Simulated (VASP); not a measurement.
# HgH4S: single point with PBE

System: HgH4S, in a box.

```
CELL_PARAMETERS angstrom
12.96000 0.00000 0.00000
0.00000 12.69000 0.00000
0.00000 0.00000 10.95000
ATOMIC_POSITIONS crystal
Hg 0.53310 0.59270 0.49987
H 0.65291 0.54505 0.49987
H 0.41472 0.64510 0.49987
H 0.34722 0.39971 0.58878
H 0.34722 0.39971 0.41096
S 0.40596 0.35461 0.49987
```

```json
{"Program": "VASP 6.6.1", "Task": "single point", "Functional": "PBE", "Potentials or basis": "VASP PAW PBE potentials, release 64 (Hg_sv_GW, H, S)", "Cutoff": "410 eV", "k mesh": "1 × 1 × 1", "Occupations": "gaussian, width 0.01 eV", "Spin": "non-collinear spin, zero start, spin-orbit coupling", "Starting moments": "[[0.0, 0.0, 0.0], [0.0, 0.0, 0.0], [0.0, 0.0, 0.0], [0.0, 0.0, 0.0], [0.0, 0.0, 0.0], [0.0, 0.0, 0.0]] μB"}
```

```yaml
Largest_force: 0.395 eV/Å
Net_moment: 0.00 μB per cell
Valence_electrons_inside_the_program's_atomic_spheres: Hg 17.98; H 0.53, 0.59 (each value once); S 3.76
```

Forces on the atoms (eV/Å):
```
Hg  -0.003  0.048  0.000
H   -0.207  0.072  0.000
H    0.222 -0.091  0.000
H    0.156 -0.126 -0.208
H    0.156 -0.126  0.208
S   -0.325  0.224  0.000
```

Moments on the atoms (μB; x, y, z):
```
Hg  0.00 0.00 0.00
H   0.00 0.00 0.00
H   0.00 0.00 0.00
H   0.00 0.00 0.00
H   0.00 0.00 0.00
S   0.00 0.00 0.00
```

Run time: 11 min on 1 thread of Intel(R) Xeon(R) 6975P-C (Granite Rapids), on a shared host, peak memory 2.9 GiB.
